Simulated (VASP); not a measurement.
NbRu:

```
Nb Ru
1.0
     3.18400    0.00000    0.00000
     0.00000    3.18400    0.00000
     0.00000    0.00000    3.18400
Nb Ru
1 1
Direct
  0.00000 0.00000 0.00000
  0.50000 0.50000 0.50000
```

```yaml
Program: VASP 6.6.1
Task: relaxation of cell and atoms
Functional: LDA
Potentials_or_basis: VASP PAW LDA potentials, release 64 (Nb_sv, Ru_pv)
Cutoff: 600 eV
k_mesh: 6 × 6 × 6
Occupations: gaussian, width 0.1 eV
Spin: no spin polarisation
```

At the start: pressure -13.7 GPa; volume 16.14 Å³/atom.

Question: How do energy, volume and symmetry change on relaxing?

Answer: Over 4 steps the energy falls by 40.2 meV/atom and the volume is 15.25 Å³/atom (-5.5 %); space group Pm-3m (No. 221, to 0.1 Å) before and after.

The path:
| step | energy change (eV) | largest force (eV/Å) | pressure (GPa) | volume (Å³) |
| --- | --- | --- | --- | --- |
| 1 | 0.0000 | 0.0000 | -13.66 | 32.28 |
| 2 | 0.5448 | 0.0000 | 53.35 | 26.27 |
| 3 | -0.0801 | 0.0000 | -1.01 | 30.60 |
| 4 | -0.0804 | 0.0000 | -0.15 | 30.50 |

Final structure:
```cif
data_structure
_symmetry_space_group_name_H-M 'P 1'
_symmetry_Int_Tables_number 1
_cell_length_a 3.1244
_cell_length_b 3.1244
_cell_length_c 3.1244
_cell_angle_alpha 90.000
_cell_angle_beta 90.000
_cell_angle_gamma 90.000
_cell_volume 30.50
loop_
_atom_site_label
_atom_site_type_symbol
_atom_site_fract_x
_atom_site_fract_y
_atom_site_fract_z
_atom_site_occupancy
Nb1 Nb 0.00000 0.00000 0.00000 1
Ru1 Ru 0.50000 0.50000 0.50000 1
```

The LDA cell relaxation behind this (2 atoms in its input) took 31 s on one MPI rank of Intel Xeon 6975P-C (Granite Rapids). The command was `mpirun -np 1 vasp_std > vasp.out`. The host was shared with other jobs.
